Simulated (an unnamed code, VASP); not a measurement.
SrTiO3 in VASP and in the unnamed code

```xyz
5
Lattice="3.9068 0.0000 0.0000 0.0000 3.9068 0.0000 0.0000 0.0000 3.9068" Properties=species:S:1:pos:R:3 pbc="T T T"
Sr    1.9534    1.9534    1.9534
Ti    0.0000    0.0000    0.0000
O     1.9534    0.0000    0.0000
O     0.0000    1.9534    0.0000
O     0.0000    0.0000    1.9534
```

Alike in both runs: functional r2SCAN; k mesh 8 × 8 × 8; occupations gaussian, width 0.02 eV; no spin polarisation.

The unnamed code relaxed the structure, and its values are those at the end. VASP's run is a single point on that final structure, the one shown.

|  | VASP | unnamed code |
| --- | --- | --- |
| version | VASP 6.6.1 | unnamed code |
| potentials or method | VASP PAW PBE potentials, release 64 (Sr_sv, Ti_sv, O) | scalar-relativistic, plane waves, PAW |
| plane-wave cutoff (eV) | 520 | 500 |
| valence electrons in the cell | 40 | 40 |

The unnamed code gave:

- gap on the k mesh at the Fermi level (eV): 2.26
- least direct gap on the mesh (eV): 2.63
- pressure (GPa): 0.0

Which values does VASP return?

gap on the k mesh at the Fermi level (eV): 2.27; least direct gap on the mesh (eV): 2.66; pressure (GPa): 0.9.

VASP's potentials were made for PBE, not for r2SCAN.

Run times:

|  | VASP | unnamed code |
| --- | --- | --- |
| wall time | not given | 3.9 s |
| run on | 1 core | 2 threads |
| processor | Intel Xeon 8259CL | AMD EPYC 9R45 (Zen 5) |
| launch command | `mpirun -np 1 vasp_std > vasp.out` | `dft run input.yaml --threads 2 --pin off --max-ram 5120MiB --backend cpu --events-out ev --progress --plain --runs-dir out` |

Each run was timed once on a host shared with other jobs, which can slow it. The unnamed code's time covers its whole relaxation, of 3 steps. The unnamed code was a development build. These times show the scale of the cost.
